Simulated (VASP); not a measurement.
Here is a VASP 6.6.1 calculation.

Contents of POSCAR:

```
Nb
1.0
    0.0000000000      2.1467250000      2.0515500000
    2.1467250000      0.0000000000      2.0515500000
    2.1467250000      2.1467250000      0.0000000000
Nb
1
Direct
    0.0000000000      0.0000000000      0.0000000000
```

INCAR.step1

```
PREC = Accurate
ENCUT = 520
ISMEAR = 0
SIGMA = 0.15
LREAL = False
LASPH = True
NELM = 80
NBANDS = 12
GGA = PE
ALGO = Normal
EDIFF = 1E-4
LWAVE = True
LCHARG = False
```

File INCAR.step2:

```
PREC = Accurate
ENCUT = 520
EDIFF = 1E-7
ISMEAR = 0
SIGMA = 0.15
LREAL = False
LASPH = True
NELM = 80
ALGO = Normal
ISIF = 2
LWAVE = False
LCHARG = False
METAGGA = R2SCAN
LMIXTAU = True
NBANDS = 12
ISTART = 1
```

KPOINTS

```
Automatic mesh
0
Gamma
  20 20 20
```

Potentials or basis: VASP PAW PBE potentials, release 64 (Nb_sv).

Command:

```console
$ cat potpaw_PBE.64/Nb_sv/POTCAR > POTCAR
$ cp INCAR.step1 INCAR
$ mpirun -np 1 vasp_std > vasp.out
$ cp INCAR.step2 INCAR
$ mpirun -np 1 vasp_std > vasp.out
```

(1) Estimate the band gap on the k mesh.

(2) Predict the pressure.

Results:

(1) zero (an odd number of electrons rules out a gap without spin polarisation).

(2) -2.6 GPa.

Caveat: the cell differs from its parent crystal (strain +0.015 along x and y, -0.030 along z); the stress differs along the axes, from -10 to 1 GPa; the PAW data sets were made with another functional, which shifts forces and pressure a little.

Run time: the r2SCAN single point behind this took 2.9 min (wall time) on one MPI rank of Intel Xeon 6975P-C (Granite Rapids). The host was shared with other jobs.
